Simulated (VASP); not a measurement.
Write the native input for VASP 6.6.1 that does the following.

```
Task                   : single point
Functional             : PBE
Potentials or basis    : VASP PAW PBE potentials, release 64 (Be, Cd, O)
Cutoff                 : 520 eV
k mesh                 : 3 × 3 × 2
Occupations            : gaussian, width 0.1 eV
Spin                   : no spin polarisation
Dipole correction      : no
Further INCAR settings : LREAL = Auto; ALGO = Normal; EDIFF = 1e-06; NBANDS = 56
```

The structure of Be3CdO4 lies in POSCAR:

```
Be3CdO4
1.0
    4.5767463371      0.0000000000      0.0000000000
   -2.2883731686      3.9635785946      0.0000000000
    0.0000000000      0.0000000000      8.7825479130
Be Cd O
6 2 8
Direct
    0.0000000000      0.0000000000      1.0000000000
    0.6666666667      0.3333333333      0.9310835456
    0.3333333333      0.6666666667      0.0689164544
    1.0000000000      0.0000000000      0.5000000000
    0.3333333333      0.6666666667      0.4310835456
    0.6666666667      0.3333333333      0.5689164544
    0.3333333333      0.6666666667      0.7500000000
    0.6666666667      0.3333333333      0.2500000000
    0.6652968100      0.6652968100      1.0000000000
    0.0000000000      0.3347031900      1.0000000000
    0.3347031900      1.0000000000      0.0000000000
    0.6652968100      0.6652968100      0.5000000000
    0.0000000000      0.3347031900      0.5000000000
    0.3347031900      1.0000000000      0.5000000000
    0.6666666667      0.3333333333      0.7500000000
    0.3333333333      0.6666666667      0.2500000000
```

The input as run:

INCAR

```
SYSTEM = Be3CdO4
PREC     = Accurate       ! precision mode
ENCUT    = 520            ! plane-wave cutoff, eV
EDIFF    = 1E-6           ! SCF threshold, eV
ISMEAR   = 0              ! smearing method
SIGMA    = 0.1            ! smearing width, eV
LREAL    = Auto         
LASPH    = .TRUE.         ! aspherical terms in the spheres
NELM     = 100            ! most SCF steps
ALGO     = Normal         ! electronic algorithm
ISIF     = 2              ! what is computed and relaxed
LWAVE    = .FALSE.        ! write WAVECAR
LCHARG   = .FALSE.        ! write CHGCAR
GGA      = PE             ! functional
NBANDS   = 56             ! bands
```

KPOINTS

```
Automatic mesh
0
G
  3 3 2
  0 0 0
```

Potentials or basis: VASP PAW PBE potentials, release 64 (Be, Cd, O).

The run is started by

```console
$ cat potpaw_PBE.64/Be/POTCAR potpaw_PBE.64/Cd/POTCAR potpaw_PBE.64/O/POTCAR > POTCAR
$ mpirun -np 1 vasp_std > vasp.out
```

Results of the run:

```
Pressure               : 0.3 GPa
Largest force          : 0.018 eV/Å
Band gap on the k mesh : 0.53 eV
```

Caveat: the k points lie up to 0.53 Å⁻¹ apart; semilocal functionals underestimate gaps, and a narrow one can read as zero.

Run time: 4.6 min on 1 thread of AMD EPYC 7571, with other jobs on the host, peak memory 0.26 GiB.
